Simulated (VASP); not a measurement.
Wanted: the native input for a VASP 6.6.1 run.

* Task: single point
* Functional: r2SCAN
* Potentials or basis: VASP PAW PBE potentials, release 64 (Rb_sv, I, Cl)
* Cutoff: 520 eV
* k mesh: 4 × 4 × 4
* Occupations: fermi-dirac, width 0.1 eV
* Spin: no spin polarisation
* Dipole correction: no
* Further INCAR settings: ALGO = Normal; EDIFF = 1e-06; NBANDS = 42

The system is Rb4I3Cl.

```xyz
8
Lattice="7.3227 0.0000 0.0000 0.0000 7.3227 0.0000 0.0000 0.0000 7.3227" Properties=species:S:1:pos:R:3 pbc="T T T"
Rb    0.0000    0.0000    0.0000
Rb    3.6613    3.6613    0.0000
Rb    3.6613    0.0000    3.6613
Rb    0.0000    3.6613    3.6613
I     0.0000    3.6613    0.0000
I     0.0000    0.0000    3.6613
I     3.6613    0.0000    0.0000
Cl    3.6613    3.6613    3.6613
```

These files were run (other wordings do the same):

POSCAR

```
Rb4I3Cl
1.0
    7.3226940000      0.0000000000      0.0000000000
    0.0000000000      7.3226940000      0.0000000000
    0.0000000000      0.0000000000      7.3226940000
Rb I Cl
4 3 1
Direct
    0.0000000000      0.0000000000      0.0000000000
    0.5000000000      0.5000000000      0.0000000000
    0.5000000000      0.0000000000      0.5000000000
    0.0000000000      0.5000000000      0.5000000000
    0.0000000000      0.5000000000      0.0000000000
    0.0000000000      0.0000000000      0.5000000000
    0.5000000000      0.0000000000      0.0000000000
    0.5000000000      0.5000000000      0.5000000000
```

INCAR.step1

```
ALGO = Normal
EDIFF = 1E-4
ENCUT = 520
GGA = PE
ISMEAR = -1
LASPH = T
LCHARG = F
LREAL = F
LWAVE = T
NBANDS = 42
NELM = 80
PREC = Accurate
SIGMA = 0.1
```

INCAR.step2

```
ALGO = Normal
EDIFF = 1E-6
ENCUT = 520
ISIF = 2
ISMEAR = -1
ISTART = 1
LASPH = T
LCHARG = F
LMIXTAU = T
LREAL = F
LWAVE = F
METAGGA = R2SCAN
NBANDS = 42
NELM = 80
PREC = Accurate
SIGMA = 0.1
```

KPOINTS

```
k-points
0
Gamma
  4 4 4
```

Potentials or basis: VASP PAW PBE potentials, release 64 (Rb_sv, I, Cl).

The run is started by

```sh
$ cat potpaw_PBE.64/Rb_sv/POTCAR potpaw_PBE.64/I/POTCAR potpaw_PBE.64/Cl/POTCAR > POTCAR
$ cp INCAR.step1 INCAR
$ mpirun -np 1 vasp_std > vasp.out
$ cp INCAR.step2 INCAR
$ mpirun -np 1 vasp_std > vasp.out
```

It gave:

```json
{"Pressure": "-0.3 GPa", "Band gap on the k mesh": "4.53 eV"}
```

Caveat: the PAW data sets were made with another functional, which shifts forces and pressure a little; spin-orbit coupling is left out, which moves the levels of the heavy elements.

It took 10 min on 1 thread of Intel(R) Xeon(R) Platinum 8488C (Sapphire Rapids), with other jobs on the host, peak memory 0.51 GiB.
